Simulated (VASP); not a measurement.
Wanted: the native input for a VASP 6.6.1 run.

| Item | Value |
| --- | --- |
| Task | single point |
| Functional | PBE |
| Potentials or basis | VASP PAW PBE potentials, release 64 (Lu) |
| Cutoff | 520 eV |
| k mesh | 12 × 12 × 7 |
| Occupations | fermi-dirac, width 0.03 eV |
| Spin | no spin polarisation |
| Dipole correction | no |
| Further INCAR settings | ALGO = Normal; EDIFF = 1e-06; NBANDS = 32 |

The structure of Lu lies in POSCAR:

```
Lu
1.0
    3.5180521701      0.0000000000      0.0000000000
   -1.7590260851      3.0467225512      0.0000000000
    0.0000000000      0.0000000000      5.4460843400
Lu
2
Direct
    0.3333333333      0.6666666667      0.2500000000
    0.6666666667      0.3333333333      0.7500000000
```

These files were run (other wordings do the same):

INCAR

```
SYSTEM = Lu
PREC = Accurate
ENCUT = 520
EDIFF = 1E-6
ISMEAR = -1
SIGMA = 0.03
LREAL = .FALSE.
LASPH = .TRUE.
NELM = 60
ALGO = Normal
ISIF = 2
LWAVE = .FALSE.
LCHARG = .FALSE.
GGA = PE
NBANDS = 32
```

KPOINTS

```
regular mesh
0
G
  12 12 7
  0 0 0
```

Potentials or basis: VASP PAW PBE potentials, release 64 (Lu).

Launch:

```bash
$ cat potpaw_PBE.64/Lu/POTCAR > POTCAR
$ mpirun -np 1 vasp_std > vasp.out
```

Results of the run:

| Property | Result |
| --- | --- |
| Pressure | 0.3 GPa |
| Band gap on the k mesh | zero (bands 25 and 26 overlap by 1.67 eV) |

Caveat: spin-orbit coupling is left out, which moves the levels of the heavy elements.

It took 98 s on 1 thread of Intel(R) Xeon(R) Platinum 8259CL CPU @ 2.50GHz (Skylake/Cascade Lake), with other jobs on the host, peak memory 0.26 GiB.
